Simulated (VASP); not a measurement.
# LiH4IO2 (P-1) in VASP: single point with PBE

Aim: the single point of LiH4IO2 with PBE.

Program: VASP 6.6.1. These are calculated values, not measurements. Logs are shortened: lines on timing, memory, paths and dates and some standing lists are left out, and cuts for length are marked.

**1. The cell of the first run**

The typed cell holds 16 atoms: a = 5.454 Å, b = 6.842 Å, c = 6.970 Å, α = 61.90°, β = 80.72°, γ = 67.02°.

**2. Single point, PBE**

INCAR reads:

```
SYSTEM = LiH4IO2
PREC = Accurate ; ENCUT = 750
EDIFF = 1E-6 ; ISMEAR = -1
SIGMA = 0.02 ; LREAL = .False.
LASPH = .True. ; NELM = 120
ALGO = Normal ; ISIF = 2
LWAVE = .False. ; LCHARG = .True.
GGA = PE ; LELF = .True.
LVHAR = .True. ; NBANDS = 40
GGA_COMPAT = .False.
```

KPOINTS reads:

```
regular mesh
0
Gamma
  5 4 4
  0 0 0
```

POSCAR reads:

```
LiH4IO2
1.0
    5.4540000000      0.0000000000      0.0000000000
    2.6711800000      6.2990300000      0.0000000000
    1.1239800000      3.0893000000      6.1460400000
Li H I O
2 8 2 4
Direct
    0.2961326937      0.4073894608      0.4840455943
    0.7038673063      0.5926105392      0.5159544057
    0.9426088366      0.7448111822      0.1554532348
    0.0573911634      0.2551888178      0.8445467652
    0.0202446840      0.8497195366      0.2827221049
    0.9797553160      0.1502804634      0.7172778951
    0.5898078884      0.6036713453      0.1579102240
    0.4101921116      0.3963286547      0.8420897760
    0.7728118757      0.3469714844      0.3009348406
    0.2271881243      0.6530285156      0.6990651594
    0.2486146495      0.1320219794      0.2199591400
    0.7513853505      0.8679780206      0.7800408600
    0.9869578588      0.7090590492      0.3032315459
    0.0130421412      0.2909409508      0.6967684541
    0.6133643089      0.4771384797      0.3087924716
    0.3866356911      0.5228615203      0.6912075284
```

Potentials or basis: VASP PAW PBE potentials, release 64 (Li_sv, H, I, O).

Run with:

```bash
cat potpaw_PBE.64/Li_sv/POTCAR potpaw_PBE.64/H/POTCAR potpaw_PBE.64/I/POTCAR potpaw_PBE.64/O/POTCAR > POTCAR
mpirun -np 1 vasp_std > vasp.out
```

OUTCAR:

```text
SYSTEM = LiH4IO2
   PREC = Accurate
   ENCUT = 750
   EDIFF = 1E-6
   ISMEAR = -1
   LREAL = .False.
   LASPH = .True.
   NELM = 120
   ISIF = 2
   GGA = PE

 ion  position               nearest neighbor table
   1  0.296  0.407  0.484-  15 2.03  13 2.05  14 2.08  16 2.14
   2  0.704  0.593  0.516-  16 2.03  14 2.05  13 2.08  15 2.14
   3  0.943  0.745  0.155-  13 0.99
   4  0.057  0.255  0.845-  14 0.99
   5  0.020  0.850  0.283-  13 0.99
   6  0.980  0.150  0.717-  14 0.99
   7  0.590  0.604  0.158-  15 0.99
   8  0.410  0.396  0.842-  16 0.99
   9  0.773  0.347  0.301-  15 0.99
  10  0.227  0.653  0.699-  16 0.99
  11  0.249  0.132  0.220-
  12  0.751  0.868  0.780-
  13  0.987  0.709  0.303-   3 0.99   5 0.99   1 2.05   2 2.08
  14  0.013  0.291  0.697-   4 0.99   6 0.99   2 2.05   1 2.08
  15  0.613  0.477  0.309-   7 0.99   9 0.99   1 2.03   2 2.14
  16  0.387  0.523  0.691-   8 0.99  10 0.99   2 2.03   1 2.14

  LATTYP: Found a triclinic cell.
 ALAT       =    13.2855952345
 B/A-ratio  =     0.5183323360
 C/A-ratio  =     0.9258112268
 COS(alpha) =     0.0049485697
 COS(beta)  =     0.4738157553
 COS(gamma) =     0.8627360784

  Lattice vectors:

 A1 = (   7.1128400000,  -9.3883300000,  -6.1460400000)
 A2 = (   2.7828200000,  -6.2990300000,   0.0000000000)
 A3 = (   0.4232200000,   0.1204300000, -12.2920800000)

Analysis of symmetry for initial positions (statically):
=====================================================================
 Subroutine PRICEL returns:
 Original cell was already a primitive cell.

 Routine SETGRP: Setting up the symmetry group for a
 triclinic supercell.

 Subroutine GETGRP returns: Found  2 space group operations
 (whereof  2 operations were pure point group operations)
 out of a pool of  2 trial point group operations.

The static configuration has the point symmetry S_2 .

Analysis of symmetry for dynamics (positions and initial velocities):
=====================================================================
 Subroutine PRICEL returns:
 Original cell was already a primitive cell.

 Routine SETGRP: Setting up the symmetry group for a
 triclinic supercell.

 Subroutine GETGRP returns: Found  2 space group operations
 (whereof  2 operations were pure point group operations)
 out of a pool of  2 trial point group operations.

The dynamic configuration has the point symmetry S_2 .

 Subroutine INISYM returns: Found  2 space group operations
 (whereof  2 operations are pure point group operations),
[... 129 lines left out ...]
   NFREE  =      0    steps in history (QN), initial steepest desc. (CG)
   ISIF   =      2    stress and relaxation
   ISYM   =      2    0-nonsym 1-usesym 2-fastsym
   POTIM  = 0.5000    time-step for ionic-motion
   TEBEG  =    0.0;   TEEND  =   0.0 temperature during run
   PSTRESS=    0.0 pullay stress
   NELECT =      52.0000    total number of electrons
   NUPDOWN=      -1.0000    fix difference up-down
   EMIN   =  10.00;   EMAX   =-10.00  energy-range for DOS
   EFERMI =   0.00;   METHOD = LEGACY
   ISMEAR =    -1;   SIGMA  =   0.02  broadening in eV -4-tet -1-fermi 0-gaus
   EFERMI_NEDOS =   21; number of points for ismear=-14 and -15
   IALGO  =     38    algorithm
   IMIX   =      4    mixing-type and parameters
     AMIX     =   0.40;   BMIX     =  1.00
     AMIX_MAG =   1.60;   BMIX_MAG =  1.00
  volume/ion in A,a.u.               =      13.20        89.06
  Fermi-wavevector in a.u.,A,eV,Ry     =   1.026159  1.939159 14.326959  1.053002
  Thomas-Fermi vector in A             =   2.160037
   LORBIT       =      0    0 simple, 1 ext, 2 COOP (PROOUT), +10 PAW based schemes
   GGA     = PE    functional components
   LHFCALC =     F    Hartree Fock is set to
   AEXX    =    0.0000 exact exchange contribution
   IVDW    =     0    specifies the selected vdW correction
   LEPSILON=     F    determine dielectric tensor
   LRPA    =     F    only Hartree local field effects (RPA)
 non-spin polarized calculation
  energy-cutoff  :      750.00
  volume of cell :      211.15
 maximum number of plane-waves:      9876
 NGX is ok and might be reduce to    50
   NGX = 25   NGY = 31   NGZ = 31

 number of electron      51.9999999 magnetization

 Free energy of the ion-electron system (eV)
  ---------------------------------------------------
  ext. energy  EPLUGINS =         0.00000000
  ---------------------------------------------------
  free energy    TOTEN  =       -71.71217668 eV

  energy without entropy =      -71.71217668  energy(sigma->0) =      -71.71217668

 E-fermi :   0.6084     XC(G=0):  -7.8102

 val. band max:        0.0562003388   @ k =   0.2000  -0.2500   0.2500
 cond. band min:       3.9275836278   @ k =   0.0000   0.0000   0.0000
 fundamental gap:      3.8713832890
 Fermi energy:         0.6084177921

 k-point     1 :       0.0000    0.0000    0.0000
  band No.  band energies     occupation
      1     -43.8260      2.00000
      2     -43.8164      2.00000
      3     -20.3430      2.00000
      4     -20.2142      2.00000
      5     -20.1314      2.00000
      6     -20.0932      2.00000
[... 973 lines left out ...]
     37       9.1301      0.00000
     38       9.3401      0.00000

 [... further k-points ...]

 [bands above 38 left out]

------------------------ aborting loop because EDIFF is reached ----------------------------------------

  FORCE on cell =-STRESS in cart. coord.  units (eV):
  Direction    XX          YY          ZZ          XY          YZ          ZX
  --------------------------------------------------------------------------------------
  -------------------------------------------------------------------------------------
  Total        0.3067543      1.2017783      0.5592636     -0.0838705     -0.1949700      0.0974784
  in kB        2.3276469      9.1190738      4.2436828     -0.6364079     -1.4794289      0.7396645
  external PRESSURE =       5.2301345 kB  Pullay stress =       0.0000000 kB

 VOLUME and BASIS-vectors are now :
 -----------------------------------------------------------------------------
  energy-cutoff  :      750.00
  volume of cell :      211.15
      direct lattice vectors                 reciprocal lattice vectors
     5.454000000  0.000000000  0.000000000     0.183351669 -0.077752497  0.005551083
     2.671180000  6.299030000  0.000000000     0.000000000  0.158754602 -0.079797820
     1.123980000  3.089300000  6.146040000     0.000000000  0.000000000  0.162706393

 POSITION                                       TOTAL-FORCE (eV/Angst)
 -----------------------------------------------------------------------------------
      3.24738      4.06152      2.97496        -0.010366      0.023588      0.008756
      6.00178      5.32681      3.17108         0.010366     -0.023588     -0.008756
      7.30524      5.17183      0.95542        -0.041651     -0.038802     -0.062337
      1.94392      4.21650      5.19062         0.041651      0.038802      0.062337
      2.69794      6.22582      1.73762         0.050175      0.062561      0.020722
      6.55122      3.16251      4.40842        -0.050175     -0.062561     -0.020722
[... 8 lines left out ...]
      4.96689      3.95946      1.89785        -0.027441      0.019726      0.057899
      4.28227      5.42887      4.24819         0.027441     -0.019726     -0.057899
 -----------------------------------------------------------------------------------
    total drift:                               -0.000000     -0.000000     -0.000000

  FREE ENERGIE OF THE ION-ELECTRON SYSTEM (eV)
  ---------------------------------------------------
  free  energy   TOTEN  =       -71.7121766774 eV

  energy  without entropy=      -71.7121766774  energy(sigma->0) =      -71.71217668
```

OSZICAR:

```text
N       E                     dE             d eps       ncg     rms          rms(c)
DAV:   1     0.403962629938E+03    0.40396E+03   -0.27791E+04  3360   0.154E+03
DAV:   2    -0.293869262982E+02   -0.43335E+03   -0.41451E+03  3936   0.313E+02
DAV:   3    -0.738172676920E+02   -0.44430E+02   -0.44198E+02  4416   0.100E+02
DAV:   4    -0.782231374099E+02   -0.44059E+01   -0.43909E+01  6456   0.191E+01
DAV:   5    -0.784043145849E+02   -0.18118E+00   -0.18115E+00  4456   0.366E+00    0.154E+01
DAV:   6    -0.718060670708E+02    0.65982E+01   -0.20597E+01  4072   0.234E+01    0.642E+00
DAV:   7    -0.718150464110E+02   -0.89793E-02   -0.24182E+00  4408   0.632E+00    0.403E+00
DAV:   8    -0.717311550434E+02    0.83891E-01   -0.39429E-01  4320   0.310E+00    0.125E+00
DAV:   9    -0.717070239751E+02    0.24131E-01   -0.73647E-02  4472   0.140E+00    0.345E-01
DAV:  10    -0.717112398311E+02   -0.42159E-02   -0.18981E-02  4216   0.608E-01    0.194E-01
DAV:  11    -0.717118837372E+02   -0.64391E-03   -0.33385E-03  4080   0.285E-01    0.754E-02
DAV:  12    -0.717120348903E+02   -0.15115E-03   -0.37263E-04  4848   0.833E-02    0.345E-02
DAV:  13    -0.717121652450E+02   -0.13035E-03   -0.17599E-04  3840   0.610E-02    0.652E-03
DAV:  14    -0.717121740469E+02   -0.88019E-05   -0.14190E-05  5288   0.145E-02    0.590E-03
DAV:  15    -0.717121765286E+02   -0.24817E-05   -0.30844E-06  3608   0.845E-03    0.171E-03
DAV:  16    -0.717121766774E+02   -0.14877E-06   -0.18961E-07  3360   0.237E-03
   1 F= -.71712177E+02 E0= -.71712177E+02  d E =-.193649E-12
```

stdout:

```text
POSCAR found type information on POSCAR LiH I O
 POSCAR found :  4 types and      16 ions
 scaLAPACK will be used
 LDA part: xc-table for (Slater+PW92), standard interpolation
 POSCAR, INCAR and KPOINTS ok, starting setup
 FFT: planning ... GRIDC
 FFT: planning ... GRID_SOFT
 FFT: planning ... GRID
 WAVECAR not read
 entering main loop
```

It took 14 min on 1 thread of Oxide Virtual Turin-like, shared host; peak memory 0.79 GiB.

Results:

- Free energy: -71.7122 eV
- Pressure: 0.5 GPa
- Largest force: 0.094 eV/Å
- Band gap on the k mesh: 3.87 eV

Forces in eV/Å, atoms in the order of the input:
```
Li  -0.010  0.024  0.009
Li   0.010 -0.024 -0.009
H   -0.042 -0.039 -0.062
H    0.042  0.039  0.062
H    0.050  0.063  0.021
H   -0.050 -0.063 -0.021
H   -0.011  0.058 -0.074
H    0.011 -0.058  0.074
H    0.040 -0.069  0.022
H   -0.040  0.069 -0.022
I   -0.012  0.001 -0.015
I    0.012 -0.001  0.015
O   -0.013 -0.025  0.039
O    0.013  0.025 -0.039
O   -0.027  0.020  0.058
O    0.027 -0.020 -0.058
```

Stress tensor (GPa, compression positive):
```
 0.23 -0.06  0.07
-0.06  0.91 -0.15
 0.07 -0.15  0.42
```

Caveat: spin-orbit coupling is left out, which moves the levels of the heavy elements.
